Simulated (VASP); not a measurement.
Input of a VASP 6.6.1 run:

POSCAR

```
GaSb
1.0
    0.0000000000      3.0658848228      3.0658848228
    3.0658848228      0.0000000000      3.0658848228
    3.0658848228      3.0658848228      0.0000000000
Ga Sb
1 1
Direct
    0.0000000000      0.0000000000      0.0000000000
    0.2500000000      0.2500000000      0.2500000000
```

File INCAR.step1:

```
PREC = Accurate ; ENCUT = 520
EDIFF = 1E-5 ; ISMEAR = -1
SIGMA = 0.02 ; LREAL = F
LASPH = T ; NELM = 150
ALGO = Normal ; ISIF = 2
LWAVE = T ; LCHARG = F
MAGMOM = 0 0 0 0 0 0 ; LORBIT = 11
LSORBIT = T ; GGA_COMPAT = F
LORBMOM = T ; GGA = PE
NBANDS = 30
```

Contents of INCAR.step2:

```
PREC = Accurate ; ENCUT = 520
EDIFF = 1E-6 ; ISMEAR = -1
SIGMA = 0.02 ; LREAL = F
LASPH = T ; NELM = 150
ALGO = Normal ; ISIF = 2
LWAVE = F ; LCHARG = F
MAGMOM = 0 0 0 0 0 0 ; LORBIT = 11
LSORBIT = T ; GGA_COMPAT = F
LORBMOM = T ; GGA = PE
LHFCALC = T ; HFSCREEN = 0.2079
PRECFOCK = Normal ; ISTART = 1
NBANDS = 30
```

File KPOINTS:

```
Automatic mesh
0
Gamma
  4 4 4
```

Potentials or basis: VASP PAW PBE potentials, release 64 (Ga_d, Sb).

The run is started by

```console
$ cat potpaw_PBE.64/Ga_d/POTCAR potpaw_PBE.64/Sb/POTCAR > POTCAR
$ cp INCAR.step1 INCAR
$ mpirun -np 1 vasp_ncl > vasp.out
$ cp INCAR.step2 INCAR
$ mpirun -np 1 vasp_ncl > vasp.out
```

Question: What does it give for the net moment?

Answer: 0.00 μB per cell.

Question: Predict the pressure.

Answer: -0.1 GPa.

Moments on the atoms (μB; x, y, z):
```
Ga  0.00 0.00 0.00
Sb  0.00 0.00 0.00
```

Caveat: the k points lie up to 0.44 Å⁻¹ apart; the PAW data sets were made with another functional, which shifts forces and pressure a little.

Time and hardware: the HSE06 single point with spin-orbit coupling behind this (2 atoms in its input) took 94 min on one MPI rank of Intel Xeon Platinum 8124M (Skylake/Cascade Lake). The host was shared, so the time is rough.
